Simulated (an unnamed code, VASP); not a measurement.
## One calculation of CaSb4, two programs

```
Ca Sb
1.0
     5.11099    0.00000    0.00000
    -2.55550    4.42625    0.00000
     0.00000    0.00000    6.15786
Ca Sb
1 4
Cartesian
  0.0000 0.0000 3.0789
  0.0000 2.9508 3.0789
  2.5555 1.4754 3.0789
  0.0000 2.9508 0.0000
  2.5555 1.4754 0.0000
```

Alike in both runs: task relaxation of cell and atoms; functional PBE; k mesh 6 × 6 × 4; occupations gaussian, width 0.1 eV; no spin polarisation.

|  | VASP | unnamed code |
| --- | --- | --- |
| version | VASP 6.6.1 | unnamed code |
| potentials or method | VASP PAW PBE potentials, release 64 (Ca_sv, Sb), cutoff 600 eV | scalar-relativistic, plane waves, PAW |
| valence electrons in the cell | 30 | 70 |

The unnamed code gave:

| Property | Result |
| --- | --- |
| gap on the k mesh at the Fermi level, each at its own relaxed structure (eV) | none |
| relaxed volume (Å³/atom) | 33.36 |
| relaxed length of the cell vector where the two differ most in proportion (Å) | 5.582 |

Which values does VASP return?

gap on the k mesh at the Fermi level, each at its own relaxed structure (eV): none; relaxed volume (Å³/atom): 33.50; relaxed length of the cell vector where the two differ most in proportion (Å): 5.592.

A gap of «none» marks a metal or a gap that the smearing closes. VASP's potentials hold 30 valence electrons a cell and the unnamed code's 70, so a difference there can come from the potentials and not from the codes.

Neither program's run includes spin-orbit coupling. Noted on VASP's run: the volume moved by over 15 %.

Cost of the runs:

- unnamed code: 27 s of wall time on 1 thread of an Intel Xeon at 2.8 GHz (Skylake/Cascade Lake), started by `dft run input.yaml --threads 1 --pin off --max-ram 2560MiB --backend cpu --events-out ev --progress --plain --runs-dir out`.

Each run was timed once on a shared host, so it is rough. The unnamed code's time covers its whole relaxation, of 5 steps. The unnamed code was a development build. These times show the scale of the cost.
